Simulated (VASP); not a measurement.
Crystal: KFe2S2.

```xyz
5
Lattice="-1.8234 1.8234 6.3251 1.8234 -1.8234 6.3251 1.8234 1.8234 -6.3251" Properties=species:S:1:pos:R:3 pbc="T T T"
K     0.0000    0.0000    0.0000
Fe    0.0000    1.8234    3.1625
Fe    1.8234    0.0000    3.1625
S     0.0000    0.0000    8.3205
S     0.0000    0.0000    4.3296
```

```yaml
Program: VASP 6.6.1
Task: relaxation of cell and atoms
Functional: PBE
Potentials_or_basis: VASP PAW PBE potentials, release 64 (K_sv, Fe, S)
Cutoff: 600 eV
k_mesh: 6 × 6 × 6
Occupations: gaussian, width 0.1 eV
Spin: no spin polarisation
```

At the start: pressure 3.5 GPa; volume 16.82 Å³/atom.

**Question.** Where does the relaxation end?

**Answer.** Over 5 steps the energy falls by 5.9 meV/atom and the volume is 17.39 Å³/atom (+3.4 %); space group I4/mmm (No. 139, to 0.1 Å) before and after.

Step by step:
| step | energy change (eV) | largest force (eV/Å) | pressure (GPa) | volume (Å³) |
| --- | --- | --- | --- | --- |
| 1 | 0.0000 | 0.3761 | 3.54 | 84.11 |
| 2 | -0.0020 | 0.5226 | -2.74 | 88.72 |
| 3 | -0.0281 | 0.0995 | 0.13 | 86.39 |
| 4 | -0.0289 | 0.0600 | 0.09 | 86.59 |
| 5 | -0.0295 | 0.0113 | 0.02 | 86.95 |

Final structure:
```
K Fe S
1.0
    -1.84416    1.84416    6.39171
     1.84416   -1.84416    6.39171
     1.84416    1.84416   -6.39171
K Fe S
1 2 2
Direct
  0.00000 0.00000 0.00000
  0.75000 0.25000 0.50000
  0.25000 0.75000 0.50000
  0.65793 0.65793 0.00000
  0.34207 0.34207 0.00000
```

Caveat: the run has no spin polarisation.

Cost: the PBE cell relaxation behind this (5 atoms in its input) took 7.3 min on one MPI rank of Intel Xeon 6975P-C (Granite Rapids). Command: `mpirun -np 1 vasp_std > vasp.out`. The host was shared, so the time is rough.
